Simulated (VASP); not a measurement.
Wanted: the native input for a VASP 6.6.1 run.

```yaml
Task: single point
Functional: PBEsol
Potentials_or_basis: VASP PAW PBE potentials, release 64 (K_sv, H)
Cutoff: 400 eV
k_mesh: 2 × 2 × 2
Occupations: fermi-dirac, width 0.1 eV
Spin: no spin polarisation
Dipole_correction: no
Further_INCAR_settings: ALGO = Normal; EDIFF = 1e-06; NBANDS = 86
```

The structure of K16H (a cell with a defect) lies in POSCAR:

```
K16H
1.0
   10.4600000000      0.0000000000      0.0000000000
    0.0000000000     10.4600000000      0.0000000000
    0.0000000000      0.0000000000     10.4600000000
K H
16 1
Direct
   -0.0032383885     -0.0351989207      0.0000018454
    0.5211713922      0.0150682944      0.0000426122
   -0.0030844084      0.5354903811      0.0000055220
    0.0117088111     -0.0158210791      0.5000707795
    0.2384799891      0.2500841904      0.2339665421
    0.5210623779      0.4856723507      0.0000445182
    0.4813760999      0.0095377435      0.5000643118
    0.7697191550      0.2502196750      0.2581861787
    0.0117204576      0.5163156986      0.5000707767
    0.2539075805      0.7499861308      0.2144452438
    0.2384988818      0.2500849704      0.7661434362
    0.4813846490      0.4909152963      0.5000652263
    0.7291991021      0.7503374146      0.2643784548
    0.7697065170      0.2502208368      0.7419214730
    0.2538451865      0.7499872879      0.7856255260
    0.7291565476      0.7503384121      0.7357036207
    0.1244670497      0.7499705171      0.0002318327
```

These files were run (other wordings do the same):

INCAR

```
PREC = Accurate ; ENCUT = 400
EDIFF = 1E-6 ; ISMEAR = -1
SIGMA = 0.1 ; LREAL = False
LASPH = True ; NELM = 120
ALGO = Normal ; ISIF = 2
LWAVE = False ; LCHARG = False
GGA = PS ; NBANDS = 86
GGA_COMPAT = False
```

KPOINTS

```
Automatic mesh
0
Gamma
  2 2 2
```

Potentials or basis: VASP PAW PBE potentials, release 64 (K_sv, H).

Command:

```console
$ cat potpaw_PBE.64/K_sv/POTCAR potpaw_PBE.64/H/POTCAR > POTCAR
$ mpirun -np 1 vasp_std > vasp.out
```

It gave:

```
Pressure               : 0.0 GPa
Largest force          : 0.021 eV/Å
Band gap on the k mesh : zero (an odd number of electrons rules out a gap without spin polarisation)
```

Caveat: the PAW data sets were made with another functional, which shifts forces and pressure a little.

It took 8.3 min on 1 thread of AMD EPYC 9R45 96-Core Processor (Zen 5), with other jobs on the host, peak memory 0.84 GiB.
